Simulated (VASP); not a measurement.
# VN2 (I4/mcm) in VASP: notebook, part 2 of 2

VASP 6.6.1.

### Step 3. Single point, PBE

Contents of INCAR:

```
SYSTEM = VN2
  ALGO = Normal
  EDIFF = 1E-6
  ENCUT = 520
  GGA = PE
  ISIF = 2
  ISMEAR = 0
  LASPH = .True.
  LCHARG = .True.
  LELF = .True.
  LREAL = .False.
  LVHAR = .True.
  LWAVE = .False.
  NBANDS = 32
  NELM = 80
  PREC = Accurate
  SIGMA = 0.1
```

Contents of KPOINTS:

```
k-points
0
Gamma
  18 18 18
  0 0 0
```

Contents of POSCAR:

```
VN2
1.0
   -2.1507500000      2.1507500000      2.4913500000
    2.1507500000     -2.1507500000      2.4913500000
    2.1507500000      2.1507500000     -2.4913500000
V N
2 4
Direct
    0.2500000000      0.2500000000      0.0000000000
    0.7500000000      0.7500000000      0.0000000000
    0.1151000000      0.6151000000      0.7302000000
    0.6151000000      0.8849000000      0.5000000000
    0.8849000000      0.3849000000      0.2698000000
    0.3849000000      0.1151000000      0.5000000000
```

Potentials or basis: VASP PAW PBE potentials, release 64 (V_sv, N).

Started as:

```
$ cat potpaw_PBE.64/V_sv/POTCAR potpaw_PBE.64/N/POTCAR > POTCAR
$ mpirun -np 1 vasp_std > vasp.out
```

OUTCAR:

```text
SYSTEM = VN2
   EDIFF = 1E-6
   ENCUT = 520
   GGA = PE
   ISIF = 2
   ISMEAR = 0
   LASPH = .True.
   LREAL = .False.
   NELM = 80
   PREC = Accurate

 ion  position               nearest neighbor table
   1  0.250  0.250  0.000-   5 2.13   3 2.13   4 2.13   6 2.13   6 2.13   3 2.13   4 2.13   5 2.13
                             2 2.49   2 2.49
   2  0.750  0.750  0.000-   5 2.13   3 2.13   4 2.13   6 2.13   4 2.13   6 2.13   3 2.13   5 2.13
                             1 2.49   1 2.49
   3  0.115  0.615  0.730-   5 1.40   1 2.13   1 2.13   2 2.13   2 2.13
   4  0.615  0.885  0.500-   6 1.40   2 2.13   1 2.13   2 2.13   1 2.13
   5  0.885  0.385  0.270-   3 1.40   2 2.13   1 2.13   2 2.13   1 2.13
   6  0.385  0.115  0.500-   4 1.40   1 2.13   2 2.13   1 2.13   2 2.13

  LATTYP: Found a body centered tetragonal cell.
 ALAT       =     4.3015000000
 C/A-ratio  =     1.1583633616

  Lattice vectors:

 A1 = (  -2.1507500000,   2.1507500000,   2.4913500000)
 A2 = (   2.1507500000,  -2.1507500000,   2.4913500000)
 A3 = (   2.1507500000,   2.1507500000,  -2.4913500000)

Analysis of symmetry for initial positions (statically):
=====================================================================
 Subroutine PRICEL returns:
 Original cell was already a primitive cell.

 Routine SETGRP: Setting up the symmetry group for a
 body centered tetragonal supercell.

 Subroutine GETGRP returns: Found 16 space group operations
 (whereof  8 operations were pure point group operations)
 out of a pool of 16 trial point group operations.

The static configuration has the point symmetry C_4h.
 The point group associated with its full space group is D_4h.

Analysis of symmetry for dynamics (positions and initial velocities):
=====================================================================
 Subroutine PRICEL returns:
 Original cell was already a primitive cell.

 Routine SETGRP: Setting up the symmetry group for a
 body centered tetragonal supercell.

 Subroutine GETGRP returns: Found 16 space group operations
 (whereof  8 operations were pure point group operations)
 out of a pool of 16 trial point group operations.

The dynamic configuration has the point symmetry C_4h.
 The point group associated with its full space group is D_4h.

 Subroutine INISYM returns: Found 16 space group operations
 (whereof  8 operations are pure point group operations),
 and found     1 'primitive' translations

----------------------------------------------------------------------------------------

                                     Primitive cell

  volume of cell :      46.0972

  direct lattice vectors                    reciprocal lattice vectors
    -2.150750000  2.150750000  2.491350000     0.000000000  0.232477043  0.200694403
     2.150750000 -2.150750000  2.491350000     0.232477043  0.000000000  0.200694403
     2.150750000  2.150750000 -2.491350000     0.232477043  0.232477043  0.000000000

  length of vectors
     3.931701406  3.931701406  3.931701406     0.307121830  0.307121830  0.328772187

  position of ions in fractional coordinates (direct lattice)
     0.250000000  0.250000000  0.000000000
     0.750000000  0.750000000  0.000000000
     0.115100000  0.615100000  0.730200000
     0.615100000  0.884900000  0.500000000
     0.884900000  0.384900000  0.269800000
     0.384900000  0.115100000  0.500000000

  ion indices of the primitive-cell ions
   primitive index   ion index
                 1           1
[... 31 lines left out ...]

 Following reciprocal coordinates:
            Coordinates               Weight
  0.000000  0.000000  0.000000      1.000000
  0.055556 -0.000000  0.000000      8.000000
  0.111111 -0.000000  0.000000      8.000000
  0.166667 -0.000000  0.000000      8.000000
  0.222222 -0.000000  0.000000      8.000000
  0.277778 -0.000000  0.000000      8.000000
[... 16 lines left out ...]
 -0.277778  0.055556 -0.000000     16.000000
 -0.222222  0.055556 -0.000000     16.000000
 [... further k-points ...]
   k-points           NKPTS =    480   k-points in BZ     NKDIM =    480   number of bands    NBANDS=     32
   number of dos      NEDOS =    301   number of ions     NIONS =      6
   total plane-waves  NPLWV =  27000
   dimension x,y,z NGX =    30 NGY =   30 NGZ =   30
   dimension x,y,z NGXF=    60 NGYF=   60 NGZF=   60
   ions per type =               2   4
   NGX,Y,Z   is equivalent  to a cutoff of  12.69, 12.69, 12.69 a.u.
   NGXF,Y,Z  is equivalent  to a cutoff of  25.37, 25.37, 25.37 a.u.
 SYSTEM =  VN2
   PREC   = accura    normal or accurate (medium, high low for compatibility)
   ISTART =      0    job   : 0-new  1-cont  2-samecut
   ICHARG =      2    charge: 1-file 2-atom 10-const
   ISPIN  =      1    spin polarized calculation?
   LNONCOLLINEAR =      F non collinear calculations
   LSORBIT =      F    spin-orbit coupling
   LASPH  =      T    aspherical Exc in radial PAW
   ENCUT  =  520.0 eV  38.22 Ry    6.18 a.u.   7.31  7.31  7.31*2*pi/ulx,y,z
   NELM   =     80;   NELMIN=  2; NELMDL= -5     # of ELM steps
   EDIFF  = 0.1E-05   stopping-criterion for ELM
   LREAL  =      F    real-space projection
   EDIFFG = 0.1E-04   stopping-criterion for IOM
   NSW    =      0    number of steps for IOM
   IBRION =     -1    ionic relax: 0-MD 1-quasi-New 2-CG
   NFREE  =      0    steps in history (QN), initial steepest desc. (CG)
   ISIF   =      2    stress and relaxation
   ISYM   =      2    0-nonsym 1-usesym 2-fastsym
   POTIM  = 0.5000    time-step for ionic-motion
   TEBEG  =    0.0;   TEEND  =   0.0 temperature during run
   PSTRESS=    0.0 pullay stress
   NELECT =      46.0000    total number of electrons
   NUPDOWN=      -1.0000    fix difference up-down
   EMIN   =  10.00;   EMAX   =-10.00  energy-range for DOS
   EFERMI =   0.00;   METHOD = LEGACY
   ISMEAR =     0;   SIGMA  =   0.10  broadening in eV -4-tet -1-fermi 0-gaus
   EFERMI_NEDOS =   21; number of points for ismear=-14 and -15
   IALGO  =     38    algorithm
   IMIX   =      4    mixing-type and parameters
     AMIX     =   0.40;   BMIX     =  1.00
     AMIX_MAG =   1.60;   BMIX_MAG =  1.00
  volume/ion in A,a.u.               =       7.68        51.85
  Fermi-wavevector in a.u.,A,eV,Ry     =   1.635947  3.091492 36.413581  2.676323
  Thomas-Fermi vector in A             =   2.727335
   LORBIT       =      0    0 simple, 1 ext, 2 COOP (PROOUT), +10 PAW based schemes
   GGA     = PE    functional components
   LHFCALC =     F    Hartree Fock is set to
   AEXX    =    0.0000 exact exchange contribution
   IVDW    =     0    specifies the selected vdW correction
   LEPSILON=     F    determine dielectric tensor
   LRPA    =     F    only Hartree local field effects (RPA)
 non-spin polarized calculation
 Gauss-broadening in eV      SIGMA  =   0.10
  energy-cutoff  :      520.00
  volume of cell :       46.10
 maximum number of plane-waves:      1268
 NGX is ok and might be reduce to    30
   NGX = 15   NGY = 15   NGZ = 15

 number of electron      46.0000009 magnetization

 Free energy of the ion-electron system (eV)
  ---------------------------------------------------
  ext. energy  EPLUGINS =         0.00000000
  ---------------------------------------------------
  free energy    TOTEN  =       -53.34624367 eV

  energy without entropy =      -53.33276053  energy(sigma->0) =      -53.33950210

 E-fermi :  11.4524     XC(G=0): -13.6654

 val. band max:       11.4502877442   @ k =  -0.4444   0.4444   0.4444
 cond. band min:      11.4524759668   @ k =   0.3333   0.2222   0.0556
 fundamental gap:      0.0021882226
 Fermi energy:        11.4524402289

 k-point     1 :       0.0000    0.0000    0.0000
  band No.  band energies     occupation
      1     -54.1698      2.00000
      2     -54.0085      2.00000
      3     -28.2522      2.00000
      4     -28.0231      2.00000
      5     -28.0231      2.00000
      6     -28.0130      2.00000
[... 829 lines left out ...]
     31      14.2130      0.00000
     32      15.2479      0.00000

 [... further k-points ...]
[... 5 lines left out ...]
  --------------------------------------------------------------------------------------
  -------------------------------------------------------------------------------------
  Total        0.0669103      0.0669103     -0.3735936      0.0000000      0.0000000      0.0000000
  in kB        2.3255691      2.3255691    -12.9848045      0.0000000      0.0000000      0.0000000
  external PRESSURE =      -2.7778888 kB  Pullay stress =       0.0000000 kB

 VOLUME and BASIS-vectors are now :
 -----------------------------------------------------------------------------
  energy-cutoff  :      520.00
  volume of cell :       46.10
      direct lattice vectors                 reciprocal lattice vectors
    -2.150750000  2.150750000  2.491350000     0.000000000  0.232477043  0.200694403
     2.150750000 -2.150750000  2.491350000     0.232477043  0.000000000  0.200694403
     2.150750000  2.150750000 -2.491350000     0.232477043  0.232477043  0.000000000

 POSITION                                       TOTAL-FORCE (eV/Angst)
 -----------------------------------------------------------------------------------
      0.00000      0.00000      1.24568         0.000000      0.000000     -0.000000
      0.00000      0.00000      3.73703        -0.000000      0.000000     -0.000000
      2.64585      0.49510      0.00000        -0.261388     -0.261388     -0.000000
      1.65565      0.49510      2.49135         0.261388     -0.261388     -0.000000
     -0.49510      1.65565      2.49135         0.261388      0.261388      0.000000
      0.49510      1.65565      0.00000        -0.261388      0.261388     -0.000000
 -----------------------------------------------------------------------------------
    total drift:                                0.000000      0.000000     -0.000000

  FREE ENERGIE OF THE ION-ELECTRON SYSTEM (eV)
  ---------------------------------------------------
  free  energy   TOTEN  =       -53.3462436722 eV

  energy  without entropy=      -53.3327605337  energy(sigma->0) =      -53.33950210
```

Wall time 7.6 min (1 thread of Intel Xeon Platinum 8488C (Sapphire Rapids), shared host); peak memory 0.6 GiB.

Results:

```
Free energy            : -53.3462 eV
Pressure               : -0.3 GPa
Largest force          : 0.370 eV/Å
Band gap on the k mesh : zero (bands 23 and 24 overlap by 0.36 eV)
```

Forces in eV/Å, atoms in the order of the input:
```
V    0.000  0.000  0.000
V    0.000  0.000  0.000
N   -0.261 -0.261  0.000
N    0.261 -0.261  0.000
N    0.261  0.261  0.000
N   -0.261  0.261  0.000
```

Levels at points of the mesh, in eV from the Fermi level:
```
           k point  band 21  band 22  band 23  band 24  band 25  band 26
(0.00, 0.00, 0.00)    -2.65    -2.62    -2.62     0.75     0.93     0.93
(0.50, 0.00, 0.00)    -3.17    -3.17     0.16     0.16     0.74     0.74
(0.50, 0.50, 0.00)    -2.78    -2.57    -1.38     0.00     0.80     1.10
(0.50, 0.50, 0.50)    -2.14    -0.28    -0.16    -0.08    -0.08     0.02
```

Caveat: the run has no spin polarisation. With open d or f shells a metallic result of PBE can be an artefact of self-interaction; +U or a hybrid may open a gap.
